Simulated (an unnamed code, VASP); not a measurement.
**C: VASP beside the unnamed code**

```xyz
4
Lattice="1.1757 -2.2358 0.0000 1.1757 2.2358 0.0000 0.0000 0.0000 8.7070" Properties=species:S:1:pos:R:3 pbc="T T T"
C     1.1757    1.8632    6.5329
C     1.1757   -0.3726    2.1741
C     1.1757   -1.8632    2.1741
C     1.1757    0.3726    6.5329
```

Change from the starting cell: normal strain along x -0.0467, normal strain along y +0.0467.

Alike in both runs: task single point; functional PBE; k mesh 18 × 18 × 6; occupations gaussian, width 0.15 eV; no spin polarisation.

|  | VASP | unnamed code |
| --- | --- | --- |
| version | VASP 6.6.1 | unnamed code |
| potentials or method | VASP PAW PBE potentials, release 64 (C) | scalar-relativistic, plane waves, PAW |
| plane-wave cutoff (eV) | 520 | 520 |
| valence electrons in the cell | 16 | 16 |

VASP gave:

- gap on the k mesh at the Fermi level (eV): 0.81
- least direct gap on the mesh (eV): 0.81
- pressure (GPa): 2.6
- traceless stress, the component that is largest in VASP (GPa): 34.02
- rms of the force components (eV/Å): 0.488

Task: Which values does the unnamed code return?

Result: gap on the k mesh at the Fermi level (eV): 0.81; least direct gap on the mesh (eV): 0.81; pressure (GPa): 2.3; traceless stress, the component that is largest in VASP (GPa): 33.72; rms of the force components (eV/Å): 0.477.

Atom by atom the forces differ by 0.012 eV/Å (rms over components).

Time and hardware:

|  | VASP | unnamed code |
| --- | --- | --- |
| wall time | not given | 10 s |
| run on | 1 core | 2 threads |
| processor | Intel Xeon 6975P-C (Granite Rapids) | Arm Neoverse V1 |
| launch command | `mpirun -np 1 vasp_std > vasp.out` | `dft run input.yaml --threads 2 --pin off --max-ram 4096MiB --backend cpu --events-out ev --progress --plain --runs-dir out` |

Each run was timed once on a shared host, so it is rough. A time includes anything else that the run computed. The unnamed code was a development build. These times show the scale of the cost.
